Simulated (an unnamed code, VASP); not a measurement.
# YN: VASP beside the unnamed code

```
CELL_PARAMETERS angstrom
0.00000 2.41000 2.41000
2.41000 0.00000 2.41000
2.41000 2.41000 0.00000
ATOMIC_POSITIONS crystal
Y 0.00000 0.00000 0.00000
N 0.50000 0.50000 0.50000
```

Alike in both runs: functional LDA; k mesh 12 × 12 × 12; occupations gaussian, width 0.1 eV; no spin polarisation.

The unnamed code relaxed the structure, and its values are those at the end. VASP's run is a single point on that final structure, the one shown.

```csv
,VASP,unnamed code
version,VASP 6.6.1,unnamed code
potentials or method,"VASP PAW LDA potentials, release 64 (Y_sv, N)","scalar-relativistic, plane waves, PAW"
plane-wave cutoff (eV),600,420
valence electrons in the cell,16,16
```

|  | VASP | unnamed code | unnamed code less VASP |
| --- | --- | --- | --- |
| gap on the k mesh at the Fermi level (eV) | 0.01 | 0.02 | +0.009 |
| least direct gap on the mesh (eV) | 0.36 | 0.37 | +0.012 |
| pressure (GPa) | 0.1 | 0.0 | -0.12 |

The unnamed code warns that its potentials were made for another functional, while VASP's fit it. LDA's correlation is that of Perdew and Zunger in VASP and of Perdew and Wang (1992) in the unnamed code.

How long it took:

|  | VASP | unnamed code |
| --- | --- | --- |
| wall time | not given | 2.9 s |
| run on | 1 core | 4 threads |
| processor | Intel Xeon 8259CL | Intel Xeon Platinum 8259CL (Skylake/Cascade Lake) |
| launch command | `mpirun -np 1 vasp_std > vasp.out` | `dft run input.yaml --threads 4 --pin off --max-ram 10240MiB --backend cpu --events-out ev --progress --plain --runs-dir out` |

Each run was timed once on a host shared with other jobs, which can slow it. The unnamed code's time covers its whole relaxation, of 4 steps. The unnamed code was a development build.
